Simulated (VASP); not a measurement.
Wanted: the native input for a VASP 6.6.1 run.

```
Task                   : single point
Functional             : PBE
Potentials or basis    : VASP PAW PBE potentials, release 64 (Er_3, Br), 4f in core
Cutoff                 : 500 eV
k mesh                 : 4 × 4 × 4
Occupations            : gaussian, width 0.1 eV
Spin                   : no spin polarisation
Dipole correction      : no
Further INCAR settings : ALGO = Normal; EDIFF = 1e-06; NBANDS = 30
```

The structure of Er4Br lies in POSCAR:

```
Er4Br
1.0
   -3.6799144666      3.6799144666      2.8258297347
    3.6799144666     -3.6799144666      2.8258297347
    3.6799144666      3.6799144666     -2.8258297347
Er Br
4 1
Direct
    0.3603330944      0.1613954398      0.5217285342
    0.1613954398      0.6396669056      0.8010623454
    0.6396669056      0.8386045602      0.4782714658
    0.8386045602      0.3603330944      0.1989376546
    0.0000000000      0.0000000000      0.0000000000
```

The cell was generated, and may not be a known phase.

These files were run (other wordings do the same):

INCAR

```
PREC = Accurate ; ENCUT = 500
EDIFF = 1E-6 ; ISMEAR = 0
SIGMA = 0.1 ; LREAL = False
LASPH = True ; NELM = 200
ALGO = Normal ; ISIF = 2
LWAVE = False ; LCHARG = True
GGA = PE ; LELF = True
LVHAR = True ; NBANDS = 30
GGA_COMPAT = False ; LMAXMIX = 6
```

KPOINTS

```
Automatic mesh
0
Gamma
  4 4 4
```

Potentials or basis: VASP PAW PBE potentials, release 64 (Er_3, Br), 4f in core.

Command:

```sh
$ cat potpaw_PBE.64/Er_3/POTCAR potpaw_PBE.64/Br/POTCAR > POTCAR
$ mpirun -np 1 vasp_std > vasp.out
```

It gave:

```
Pressure               : 0.4 GPa
Largest force          : 0.037 eV/Å
Band gap on the k mesh : zero (an odd number of electrons rules out a gap without spin polarisation)
```

Caveat: spin-orbit coupling is left out, which moves the levels of the heavy elements; the 4f electrons are frozen in the core, so they carry no moment and show no levels; an odd number of electrons without spin polarisation forces a metal; a magnetic or distorted state may lie lower; the run has no spin polarisation.

It took 79 s on 1 thread of Intel(R) Xeon(R) 6975P-C (Granite Rapids), with other jobs on the host, peak memory 0.33 GiB.
